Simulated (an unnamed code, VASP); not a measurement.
**Si2W in VASP and in the unnamed code**

Contents of POSCAR:

```
Si2W
1.0
   -1.5328158873      1.5328158873      3.7684392835
    1.5328158873     -1.5328158873      3.7684392835
    1.5328158873      1.5328158873     -3.7684392835
W Si
1 2
Direct
    0.0000000000      0.0000000000      0.0000000000
    0.3328154422      0.3328154422      0.0000000000
   -0.3328154422     -0.3328154422      0.0000000000
```

INCAR.step1

```
PREC = Accurate
ENCUT = 520
ISMEAR = -1
SIGMA = 0.1
LREAL = F
LASPH = T
NELM = 80
NBANDS = 18
GGA = PE
ALGO = Normal
EDIFF = 1E-4
LWAVE = T
LCHARG = F
```

INCAR.step2

```
PREC = Accurate
ENCUT = 520
EDIFF = 1E-6
ISMEAR = -1
SIGMA = 0.1
LREAL = F
LASPH = T
NELM = 80
ALGO = Normal
ISIF = 2
LWAVE = F
LCHARG = F
METAGGA = R2SCAN
LMIXTAU = T
NBANDS = 18
ISTART = 1
```

File KPOINTS:

```
Automatic mesh
0
Gamma
  14 14 14
```

Input for the unnamed code:

```yaml
crystal:
  lattice:
    - [-1.5328158873, 1.5328158873, 3.7684392835]
    - [1.5328158873, -1.5328158873, 3.7684392835]
    - [1.5328158873, 1.5328158873, -3.7684392835]
  atoms:
    - { symbol: W, position: [0.0, 0.0, 0.0] }
    - { symbol: Si, position: [0.3328154422, 0.3328154422, 0.0] }
    - { symbol: Si, position: [-0.3328154422, -0.3328154422, 0.0] }
kpoints:
  mp_grid: { grid: [14, 14, 14] }
scf:
  occupations: { method: fermi_dirac, width: 0.1 }
hamiltonian:
  xc: r2scan
  pseudopotentials: { kind: all_electron, datasets: crystal }
output:
  forces: true
  stress: true
  eigenvalues: true
```

Change from the starting cell: volume scaled by 0.88, crystal datasets.

Alike in both runs: task single point; functional r2SCAN; k mesh 14 × 14 × 14; occupations fermi-dirac, width 0.1 eV; no spin polarisation.

|  | VASP | unnamed code |
| --- | --- | --- |
| version | VASP 6.6.1 | unnamed code |
| potentials or method | VASP PAW PBE potentials, release 64 (W_sv, Si), cutoff 520 eV | all-electron PAW with datasets made for the crystal, scalar-relativistic |

VASP gave:

- pressure (GPa): 39.6
- traceless stress, the component that is largest in VASP (GPa): -0.26
- rms of the force components (eV/Å): 0.006

Task: Estimate the unnamed code's values.

Result: Pressure (GPa): 38.8; traceless stress, the component that is largest in VASP (GPa): -0.07; rms of the force components (eV/Å): 0.004.

VASP's potentials were made for PBE, not for r2SCAN. Atom by atom the forces differ by 0.010 eV/Å (rms over components). Both programs put the cell under a high pressure, so it lies far from rest at this level. The unnamed code ran all-electron here, and VASP with PAW potentials.

Neither program's run includes spin-orbit coupling.

Cost of the runs:

- unnamed code: 65 s of wall time on 1 thread of an Intel Xeon 6975P-C (Granite Rapids), started by `dft run input.yaml --threads 1 --pin off --max-ram 3072MiB --backend cpu --events-out ev --progress --plain --runs-dir out`.

Each run was timed once on a shared host, so it is rough. A run may also have computed things that aren't shown. The unnamed code was a development build.
